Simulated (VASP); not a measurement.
Ca5Pb3S8:

```
S Pb Ca
1.0
    11.46919    0.00000    0.00000
     0.00000   11.46919    0.00000
     0.00000    0.00000   11.46919
S Pb Ca
32 12 20
Direct
  0.25209 0.99967 0.00098
  0.25214 0.00091 0.50101
  0.25123 0.49808 0.99823
  0.24896 0.49822 0.49872
  0.75239 0.00127 0.00122
  0.75329 0.99929 0.50160
  0.75234 0.49929 0.99766
  0.75318 0.49653 0.50050
  0.00171 0.25001 0.00089
  0.00078 0.25113 0.50040
  0.00053 0.75316 0.00225
  0.00156 0.74859 0.49996
  0.49889 0.24868 0.99868
  0.49979 0.25137 0.49750
  0.49748 0.74808 0.00019
  0.49941 0.75042 0.49988
  0.00109 0.00223 0.24842
  0.00130 0.00264 0.74803
  0.00215 0.49623 0.24799
  0.99651 0.49730 0.75111
  0.49856 0.99945 0.25119
  0.49770 0.99707 0.75204
  0.50058 0.49840 0.25021
  0.49794 0.49905 0.75227
  0.24754 0.25092 0.25304
  0.25245 0.24850 0.74937
  0.25219 0.74918 0.25072
  0.24858 0.74956 0.74848
  0.74637 0.24881 0.24698
  0.74996 0.24801 0.74653
  0.74784 0.74805 0.24656
  0.74795 0.74927 0.75089
  0.99795 0.99804 0.99804
  0.99700 0.50142 0.50133
  0.50150 0.00007 0.50009
  0.49935 0.49987 0.50040
  0.24944 0.24876 0.50086
  0.24839 0.74866 0.99856
  0.75004 0.99981 0.25106
  0.74979 0.50072 0.25308
  0.99933 0.75159 0.24968
  0.50216 0.24903 0.24821
  0.50073 0.74760 0.25103
  0.50038 0.74914 0.75161
  0.00046 0.00325 0.50180
  0.99943 0.50200 0.00041
  0.50119 0.00030 0.00202
  0.49517 0.50001 0.00056
  0.25072 0.24995 0.99668
  0.25203 0.75076 0.50124
  0.74979 0.24997 0.00046
  0.74773 0.24852 0.50034
  0.75120 0.74671 0.99657
  0.74990 0.74953 0.50087
  0.24887 0.99893 0.25127
  0.24929 0.00038 0.75025
  0.24987 0.49964 0.24984
  0.25160 0.50362 0.74541
  0.74825 0.99431 0.75140
  0.74950 0.50067 0.75060
  0.99566 0.25286 0.24876
  0.00056 0.25204 0.75023
  0.99875 0.74813 0.75229
  0.50146 0.25103 0.75200
```

* Program: VASP 6.6.1
* Task: relaxation of volume and atoms at fixed shape
* Functional: PBEsol
* Potentials or basis: VASP PAW PBE potentials, release 64 (S, Pb_d, Ca_sv)
* Cutoff: 500 eV
* k mesh: 1 × 1 × 1, shifted
* Occupations: fermi-dirac, width 0.05 eV
* Spin: no spin polarisation

At the start: pressure 0.9 GPa; volume 23.57 Å³/atom.

Q: How do energy, volume and symmetry change on relaxing?

A: Over 13 steps the energy falls by 17.1 meV/atom and the volume is 23.80 Å³/atom (+1.0 %); space group P1 (No. 1, to 0.1 Å) before and after.

The path:
| step | energy change (eV) | largest force (eV/Å) | pressure (GPa) | volume (Å³) |
| --- | --- | --- | --- | --- |
| 1 | 0.0000 | 1.1711 | 0.94 | 1508.68 |
| 2 | -0.5932 | 0.7104 | -0.45 | 1539.10 |
| 3 | -0.7049 | 0.4421 | -1.23 | 1558.29 |
| 4 | -1.0212 | 0.2028 | -0.18 | 1527.91 |
| 5 | -1.0401 | 0.1692 | 0.18 | 1518.29 |
| 6 | -1.0661 | 0.1065 | 0.05 | 1521.43 |
| 7 | -1.0776 | 0.0843 | -0.08 | 1524.99 |
| 8 | -1.0777 | 0.0823 | -0.10 | 1525.38 |
| 9 | -1.0853 | 0.0553 | 0.07 | 1521.32 |
| 10 | -1.0857 | 0.0459 | 0.14 | 1519.74 |
| 11 | -1.0900 | 0.0418 | -0.01 | 1523.58 |
| 12 | -1.0900 | 0.0419 | -0.01 | 1523.55 |
| 13 | -1.0916 | 0.0233 | -0.01 | 1523.47 |

Final structure:
```
S Pb Ca
1.0
    11.50654    0.00000    0.00000
     0.00000   11.50654    0.00000
     0.00000    0.00000   11.50654
S Pb Ca
32 12 20
Direct
  0.25541 0.00588 0.99947
  0.24499 0.99483 0.50071
  0.25036 0.49496 0.99832
  0.24952 0.50641 0.50037
  0.74422 0.99988 0.99369
  0.75572 0.99855 0.50682
  0.74905 0.49900 0.99501
  0.74998 0.50007 0.50789
  0.99830 0.25417 0.99853
  0.99471 0.24464 0.50086
  0.99312 0.74260 0.99296
  0.99892 0.75583 0.50552
  0.50154 0.25000 0.99588
  0.50776 0.24952 0.50841
  0.50632 0.74832 0.99986
  0.50208 0.75006 0.50116
  0.00657 0.00712 0.25721
  0.00084 0.00111 0.74670
  0.00660 0.49348 0.24184
  0.00035 0.49867 0.75438
  0.49191 0.99970 0.24262
  0.49886 0.00572 0.75559
  0.49134 0.49885 0.24111
  0.49867 0.49290 0.75605
  0.24430 0.24969 0.24329
  0.24815 0.24970 0.75430
  0.24936 0.74943 0.25642
  0.24276 0.74997 0.74490
  0.75678 0.24940 0.24920
  0.75156 0.24913 0.75056
  0.75093 0.74935 0.25099
  0.75453 0.74894 0.74946
  0.00017 0.00244 0.99764
  0.99980 0.50078 0.50261
  0.50104 0.00052 0.50263
  0.50023 0.49914 0.50230
  0.24787 0.24840 0.50098
  0.24833 0.74810 0.99827
  0.75166 0.00017 0.25041
  0.75124 0.49842 0.24725
  0.00104 0.75052 0.25131
  0.49744 0.24895 0.24637
  0.49876 0.74896 0.24943
  0.50109 0.74940 0.75125
  0.00023 0.00005 0.50127
  0.00009 0.49901 0.99859
  0.49996 0.00024 0.99957
  0.49983 0.49840 0.99907
  0.24980 0.25022 0.99908
  0.24915 0.75074 0.50095
  0.75008 0.24983 0.99795
  0.75106 0.24882 0.50174
  0.75031 0.74920 0.99842
  0.75113 0.74963 0.50160
  0.24923 0.00043 0.24983
  0.24939 0.00035 0.75050
  0.24917 0.49921 0.24853
  0.24908 0.49927 0.75051
  0.75040 0.99991 0.75024
  0.74993 0.49829 0.75127
  0.00062 0.25028 0.24932
  0.99899 0.24991 0.75024
  0.99869 0.74986 0.74964
  0.50064 0.24935 0.75150
```

Caveat: the PAW data sets were made with another functional, which shifts forces and pressure a little.

Timing: the PBEsol cell relaxation behind this (64 atoms in its input) took 85 min (wall time) on 4 MPI ranks of Intel Xeon Platinum 8259CL (Skylake/Cascade Lake). Launch command: `mpirun -np 4 vasp_std > vasp.out`. The host was shared with other jobs.
